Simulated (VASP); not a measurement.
# MnCu (R-3m) in VASP: notebook

The runs below take MnCu through single point, with PBE.

Program: VASP 6.6.1. These are calculated values, not measurements. Logs are shortened: lines on timing, memory, paths and dates and some standing lists are left out, and cuts for length are marked.

## Step 1: The cell of the first run

Symmetry: R-3m, No. 166, trigonal system. Conventional cell: a = 2.702 Å, b = 2.702 Å, c = 13.660 Å, α = 90.00°, β = 90.00°, γ = 120.00°. Mn (site symmetry -3m) has 6 Mn at 2.70 Å and 6 Cu at 2.76 Å within 3.6 Å. Within 3.6 Å of Cu (site symmetry -3m) lie 6 Cu at 2.70 Å and 6 Mn at 2.76 Å.

## Step 2: Single point, PBE

Input file INCAR:

```
PREC = Accurate ; ENCUT = 520
EDIFF = 1E-7 ; ISMEAR = 0
SIGMA = 0.1 ; LREAL = False
LASPH = True ; NELM = 60
ALGO = Fast ; ISIF = 2
LWAVE = False ; LCHARG = False
GGA = PE ; NBANDS = 19
```

Input file KPOINTS:

```
regular mesh
0
Gamma
  18 18 18
```

Input file POSCAR:

```
MnCu
1.0
   -1.9921716352     -1.9921716352     -3.9024797735
   -1.9921716352     -3.9024797735     -1.9921716352
   -3.9024797735     -1.9921716352     -1.9921716352
Mn Cu
1 1
Direct
    0.0000000000      0.0000000000      0.0000000000
    0.5000000000      0.5000000000      0.5000000000
```

Potentials or basis: VASP PAW PBE potentials, release 64 (Mn_pv, Cu).

Command:

```console
> cat potpaw_PBE.64/Mn_pv/POTCAR potpaw_PBE.64/Cu/POTCAR > POTCAR
> mpirun -np 1 vasp_std > vasp.out
```

OUTCAR:

```text
PREC = Accurate
   ENCUT = 520
   EDIFF = 1E-7
   ISMEAR = 0
   LREAL = False
   LASPH = True
   NELM = 60
   ISIF = 2
   GGA = PE

 ion  position               nearest neighbor table
   1  0.000  0.000  0.000-   2 2.76   2 2.76   2 2.76   2 2.76   2 2.76   2 2.76
   2  0.500  0.500  0.500-   1 2.76   1 2.76   1 2.76   1 2.76   1 2.76   1 2.76

  LATTYP: Found a trigonal (rhomboedric) cell.
 ALAT       =     4.8131947842
 COS(alpha) =     0.8424784499

  Lattice vectors:

 A1 = (  -1.9921716352,  -1.9921716352,  -3.9024797735)
 A2 = (  -1.9921716352,  -3.9024797735,  -1.9921716352)
 A3 = (  -3.9024797735,  -1.9921716352,  -1.9921716352)

Analysis of symmetry for initial positions (statically):
=====================================================================
 Subroutine PRICEL returns:
 Original cell was already a primitive cell.

 Routine SETGRP: Setting up the symmetry group for a
 trigonal (rhombohedral) supercell.

 Subroutine GETGRP returns: Found 12 space group operations
 (whereof 12 operations were pure point group operations)
 out of a pool of 12 trial point group operations.

The static configuration has the point symmetry D_3d.

Analysis of symmetry for dynamics (positions and initial velocities):
=====================================================================
 Subroutine PRICEL returns:
 Original cell was already a primitive cell.

 Routine SETGRP: Setting up the symmetry group for a
 trigonal (rhombohedral) supercell.

 Subroutine GETGRP returns: Found 12 space group operations
 (whereof 12 operations were pure point group operations)
 out of a pool of 12 trial point group operations.

The dynamic configuration has the point symmetry D_3d.

 Subroutine INISYM returns: Found 12 space group operations
 (whereof 12 operations are pure point group operations),
 and found     1 'primitive' translations

----------------------------------------------------------------------------------------

                                     Primitive cell

  volume of cell :      28.7812

  direct lattice vectors                    reciprocal lattice vectors
    -1.992171635 -1.992171635 -3.902479774     0.132227330  0.132227330 -0.391248427
    -1.992171635 -3.902479774 -1.992171635     0.132227330 -0.391248427  0.132227330
    -3.902479774 -1.992171635 -1.992171635    -0.391248427  0.132227330  0.132227330

  length of vectors
     4.813194784  4.813194784  4.813194784     0.433639788  0.433639788  0.433639788

  position of ions in fractional coordinates (direct lattice)
     0.000000000  0.000000000  0.000000000
     0.500000000  0.500000000  0.500000000

  ion indices of the primitive-cell ions
   primitive index   ion index
                 1           1
                 2           2

----------------------------------------------------------------------------------------

 KPOINTS: regular mesh

Automatic generation of k-mesh.
 Grid dimensions read from file:
 generate k-points for:   18   18   18

 Generating k-lattice:

  Cartesian coordinates                     Fractional coordinates (reciprocal lattice)
     0.007345963  0.007345963 -0.021736024     0.055555556  0.000000000  0.000000000
     0.007345963 -0.021736024  0.007345963     0.000000000  0.055555556  0.000000000
    -0.021736024  0.007345963  0.007345963     0.000000000  0.000000000  0.055555556

  Length of vectors
     0.024091099  0.024091099  0.024091099

  Shift w.r.t. Gamma in fractional coordinates (k-lattice)
     0.000000000  0.000000000  0.000000000

 Subroutine IBZKPT returns following result:
 ===========================================

 Found    580 irreducible k-points:

 Following reciprocal coordinates:
            Coordinates               Weight
  0.000000  0.000000  0.000000      1.000000
  0.055556 -0.000000 -0.000000      6.000000
  0.111111 -0.000000 -0.000000      6.000000
  0.166667  0.000000  0.000000      6.000000
  0.222222 -0.000000 -0.000000      6.000000
  0.277778 -0.000000 -0.000000      6.000000
[... 16 lines left out ...]
 -0.277778  0.055556  0.000000     12.000000
 -0.222222  0.055556  0.000000     12.000000
 [... further k-points ...]
   k-points           NKPTS =    580   k-points in BZ     NKDIM =    580   number of bands    NBANDS=     19
   number of dos      NEDOS =    301   number of ions     NIONS =      2
   total plane-waves  NPLWV =  46656
   dimension x,y,z NGX =    36 NGY =   36 NGZ =   36
   dimension x,y,z NGXF=    72 NGYF=   72 NGZF=   72
   ions per type =               1   1
   NGX,Y,Z   is equivalent  to a cutoff of  12.43, 12.43, 12.43 a.u.
   NGXF,Y,Z  is equivalent  to a cutoff of  24.87, 24.87, 24.87 a.u.
 SYSTEM =  unknown system
   PREC   = accura    normal or accurate (medium, high low for compatibility)
   ISTART =      0    job   : 0-new  1-cont  2-samecut
   ICHARG =      2    charge: 1-file 2-atom 10-const
   ISPIN  =      1    spin polarized calculation?
   LNONCOLLINEAR =      F non collinear calculations
   LSORBIT =      F    spin-orbit coupling
   LASPH  =      T    aspherical Exc in radial PAW
   ENCUT  =  520.0 eV  38.22 Ry    6.18 a.u.   8.95  8.95  8.95*2*pi/ulx,y,z
   NELM   =     60;   NELMIN=  2; NELMDL= -5     # of ELM steps
   EDIFF  = 0.1E-06   stopping-criterion for ELM
   LREAL  =      F    real-space projection
   EDIFFG = 0.1E-05   stopping-criterion for IOM
   NSW    =      0    number of steps for IOM
   IBRION =     -1    ionic relax: 0-MD 1-quasi-New 2-CG
   NFREE  =      0    steps in history (QN), initial steepest desc. (CG)
   ISIF   =      2    stress and relaxation
   ISYM   =      2    0-nonsym 1-usesym 2-fastsym
   POTIM  = 0.5000    time-step for ionic-motion
   TEBEG  =    0.0;   TEEND  =   0.0 temperature during run
   PSTRESS=    0.0 pullay stress
   NELECT =      24.0000    total number of electrons
   NUPDOWN=      -1.0000    fix difference up-down
   EMIN   =  10.00;   EMAX   =-10.00  energy-range for DOS
   EFERMI =   0.00;   METHOD = LEGACY
   ISMEAR =     0;   SIGMA  =   0.10  broadening in eV -4-tet -1-fermi 0-gaus
   EFERMI_NEDOS =   21; number of points for ismear=-14 and -15
   IALGO  =     68    algorithm
   IMIX   =      4    mixing-type and parameters
     AMIX     =   0.40;   BMIX     =  1.00
     AMIX_MAG =   1.60;   BMIX_MAG =  1.00
  volume/ion in A,a.u.               =      14.39        97.11
  Fermi-wavevector in a.u.,A,eV,Ry     =   1.540904  2.911886 32.305473  2.374385
  Thomas-Fermi vector in A             =   2.646925
   LORBIT       =      0    0 simple, 1 ext, 2 COOP (PROOUT), +10 PAW based schemes
   GGA     = PE    functional components
   LHFCALC =     F    Hartree Fock is set to
   AEXX    =    0.0000 exact exchange contribution
   IVDW    =     0    specifies the selected vdW correction
   LEPSILON=     F    determine dielectric tensor
   LRPA    =     F    only Hartree local field effects (RPA)
 non-spin polarized calculation
 RMM-DIIS sequential band-by-band and
 Gauss-broadening in eV      SIGMA  =   0.10
  energy-cutoff  :      520.00
  volume of cell :       28.78
 maximum number of plane-waves:       790
   NGX = 17   NGY = 17   NGZ = 17

 number of electron      24.0000004 magnetization

 Free energy of the ion-electron system (eV)
  ---------------------------------------------------
  ext. energy  EPLUGINS =         0.00000000
  ---------------------------------------------------
  free energy    TOTEN  =       -11.42806332 eV

  energy without entropy =      -11.41151852  energy(sigma->0) =      -11.41979092

 E-fermi :   6.1152     XC(G=0): -11.9922

 val. band max:        6.1145706490   @ k =  -0.1111   0.3333   0.0556
 cond. band min:       6.1194360517   @ k =  -0.3889   0.1111   0.0000
 fundamental gap:      0.0048654027
 Fermi energy:         6.1151900745

 k-point     1 :       0.0000    0.0000    0.0000
  band No.  band energies     occupation
      1     -41.8544      2.00000
      2     -41.5926      2.00000
      3     -41.5926      2.00000
      4      -1.4008      2.00000
      5       2.2451      2.00000
      6       3.6402      2.00000
[... 11 lines left out ...]
     18      26.1101      0.00000
     19      26.4412      0.00000

 k-point     2 :       0.0556   -0.0000   -0.0000
  band No.  band energies     occupation
      1     -41.8534      2.00000
      2     -41.5999      2.00000
      3     -41.5944      2.00000
      4      -1.3073      2.00000
      5       2.2971      2.00000
      6       3.6209      2.00000
[... 11 lines left out ...]
     18      25.6543      0.00000
     19      25.9951      0.00000

 k-point     3 :       0.1111   -0.0000   -0.0000
  band No.  band energies     occupation
      1     -41.8507      2.00000
      2     -41.6207      2.00000
      3     -41.5994      2.00000
      4      -1.0298      2.00000
      5       2.4434      2.00000
      6       3.5678      2.00000
[... 11 lines left out ...]
     18      24.8435      0.00000
     19      25.0342      0.00000

 k-point     4 :       0.1667    0.0000    0.0000
  band No.  band energies     occupation
      1     -41.8464      2.00000
      2     -41.6525      2.00000
      3     -41.6071      2.00000
      4      -0.5777      2.00000
      5       2.6530      2.00000
      6       3.4954      2.00000
[... 11 lines left out ...]
     18      23.3264      0.00000
     19      23.9756      0.00000

 k-point     5 :       0.2222   -0.0000   -0.0000
  band No.  band energies     occupation
      1     -41.8412      2.00000
      2     -41.6914      2.00000
      3     -41.6165      2.00000
      4       0.0296      2.00000
      5       2.8657      2.00000
      6       3.4086      2.00000
[... 11 lines left out ...]
     18      21.4531      0.00000
     19      23.0611      0.00000
[... 334 lines left out ...]
      2     -41.8125      2.00000
      3     -41.6506      2.00000
      4       2.3895      2.00000
      5       2.9949      2.00000
      6       3.1586      2.00000
[... 11 lines left out ...]
     18      15.6690      0.00000
     19      19.8784      0.00000

 k-point    22 :      -0.3333    0.0556    0.0000
  band No.  band energies     occupation
      1     -41.8278      2.00000
      2     -41.7871      2.00000
      3     -41.6438      2.00000
      4       1.8946      2.00000
      5       3.0083      2.00000
      6       3.0914      2.00000
[... 11 lines left out ...]
     18      16.7991      0.00000
     19      20.1892      0.00000

 k-point    23 :      -0.2778    0.0556    0.0000
  band No.  band energies     occupation
      1     -41.8325      2.00000
      2     -41.7528      2.00000
      3     -41.6347      2.00000
      4       1.1666      2.00000
      5       3.0198      2.00000
      6       3.1678      2.00000
[... 11 lines left out ...]
     18      18.4934      0.00000
     19      20.6763      0.00000

 k-point    24 :      -0.2222    0.0556    0.0000
  band No.  band energies     occupation
      1     -41.8379      2.00000
      2     -41.7137      2.00000
      3     -41.6243      2.00000
      4       0.4152      2.00000
      5       2.9720      2.00000
      6       3.3026      2.00000
[... 11 lines left out ...]
     18      20.3187      0.00000
     19      21.3285      0.00000

 [... further k-points ...]

------------------------ aborting loop because EDIFF is reached ----------------------------------------

  FORCE on cell =-STRESS in cart. coord.  units (eV):
  Direction    XX          YY          ZZ          XY          YZ          ZX
  --------------------------------------------------------------------------------------
  -------------------------------------------------------------------------------------
  Total       -4.8735884     -4.8735884     -4.8735884      0.5006127      0.5006127      0.5006127
  in kB     -271.3004325   -271.3004325   -271.3004325     27.8678515     27.8678515     27.8678515
  external PRESSURE =    -271.3004325 kB  Pullay stress =       0.0000000 kB

 VOLUME and BASIS-vectors are now :
 -----------------------------------------------------------------------------
  energy-cutoff  :      520.00
  volume of cell :       28.78
      direct lattice vectors                 reciprocal lattice vectors
    -1.992171635 -1.992171635 -3.902479774     0.132227330  0.132227330 -0.391248427
    -1.992171635 -3.902479774 -1.992171635     0.132227330 -0.391248427  0.132227330
    -3.902479774 -1.992171635 -1.992171635    -0.391248427  0.132227330  0.132227330

 POSITION                                       TOTAL-FORCE (eV/Angst)
 -----------------------------------------------------------------------------------
      0.00000      0.00000      0.00000         0.000000      0.000000     -0.000000
     -3.94341     -3.94341     -3.94341        -0.000000     -0.000000      0.000000
 -----------------------------------------------------------------------------------
    total drift:                               -0.000000      0.000000     -0.000000

  FREE ENERGIE OF THE ION-ELECTRON SYSTEM (eV)
  ---------------------------------------------------
  free  energy   TOTEN  =       -11.4280633181 eV

  energy  without entropy=      -11.4115185157  energy(sigma->0) =      -11.41979092
```

Wall time 22 min (1 thread of Intel Xeon 8259CL, shared host); peak memory 0.48 GiB.

What came out:

| Item | Value |
| --- | --- |
| Free energy | -11.4281 eV |
| Pressure | -27.1 GPa |
| Band gap on the k mesh | zero (bands 12 and 13 overlap by 0.86 eV) |

Caveat: the cell stands under tension; the run has no spin polarisation. Spin polarisation is off, so any magnetic state and its effect on volume and gap are missing.

## Step 3: Single point, PBE, collinear spin, ferromagnetic start

This run uses another cell than the first one, of 12.00 Å³/atom.

Input file INCAR:

```
SYSTEM = MnCu
PREC     = Accurate       ! precision mode
ENCUT    = 520            ! plane-wave cutoff, eV
EDIFF    = 1E-6           ! SCF threshold, eV
ISMEAR   = 0              ! smearing method
SIGMA    = 0.1            ! smearing width, eV
LREAL    = .False.        ! projectors in reciprocal space
LASPH    = .True.         ! aspherical terms in the spheres
NELM     = 150            ! most SCF steps
ALGO     = Normal         ! electronic algorithm
ISIF     = 2              ! what is computed and relaxed
LWAVE    = .False.        ! write WAVECAR
LCHARG   = .False.        ! write CHGCAR
ISPIN    = 2              ! spin polarisation
MAGMOM   = 4 0            ! initial moments
LORBIT   = 11             ! projections on sites
LMAXMIX  = 4              ! l up to which the mixer works
GGA      = PE             ! functional
NBANDS   = 23             ! bands
```

Input file KPOINTS:

```
regular mesh
0
Gamma
  12 12 12
  0 0 0
```

Input file POSCAR:

```
MnCu
1.0
   -1.8172830945     -1.8172830945     -3.6345661890
   -1.8172830945     -3.6345661890     -1.8172830945
   -3.6345661890     -1.8172830945     -1.8172830945
Mn Cu
1 1
Direct
    0.0000000000      0.0000000000      0.0000000000
    0.5000000000      0.5000000000      0.5000000000
```

Potentials or basis: VASP PAW PBE potentials, release 64 (Mn_pv, Cu).

Command:

```console
> cat potpaw_PBE.64/Mn_pv/POTCAR potpaw_PBE.64/Cu/POTCAR > POTCAR
> mpirun -np 1 vasp_std > vasp.out
```

Wall time 13 min (1 thread of Intel Xeon 8259CL, shared host); peak memory 0.36 GiB.

Results (log left out):

```
Free energy                                           : -12.1635 eV
Pressure                                              : 2.8 GPa
Net moment                                            : 2.56 μB per cell
Site moments                                          : Mn +2.42; Cu +0.09 μB
Valence electrons inside the program's atomic spheres : Mn 11.73; Cu 10.05
```

Stress tensor (GPa, compression positive):
```
2.76 2.52 2.52
2.52 2.76 2.52
2.52 2.52 2.76
```

Levels at points of the mesh, in eV from the Fermi level:
Spin up:
```tsv
k point	band 10	band 11	band 12	band 13	band 14	band 15	band 16	band 17
(0.00, 0.00, 0.00)	-2.61	-1.28	-1.28	-0.55	-0.14	-0.14	5.46	19.84
(0.50, 0.00, 0.00)	-1.99	-1.80	-0.85	0.72	1.29	2.77	7.11	8.65
(0.50, 0.50, 0.00)	-1.23	-0.55	-0.34	-0.07	0.73	2.11	5.25	8.87
(0.50, 0.50, 0.50)	-2.40	-2.36	-1.49	-1.49	-0.37	-0.37	12.87	14.01
```
Spin down:
| k point | band 7 | band 8 | band 9 | band 10 | band 11 | band 12 | band 13 | band 14 | band 15 | band 16 |
| --- | --- | --- | --- | --- | --- | --- | --- | --- | --- | --- |
| (0.00, 0.00, 0.00) | -2.95 | -2.37 | -2.37 | -1.26 | -0.30 | 0.63 | 0.63 | 2.44 | 2.44 | 6.59 |
| (0.50, 0.00, 0.00) | -2.76 | -2.51 | -1.81 | -1.67 | -0.17 | 1.55 | 1.67 | 2.96 | 4.36 | 7.49 |
| (0.50, 0.50, 0.00) | -2.66 | -1.67 | -1.32 | -0.43 | -0.13 | 1.97 | 2.08 | 2.39 | 2.96 | 6.25 |
| (0.50, 0.50, 0.50) | -2.91 | -2.91 | -2.25 | -2.25 | -0.40 | 0.50 | 0.50 | 2.30 | 2.30 | 13.22 |
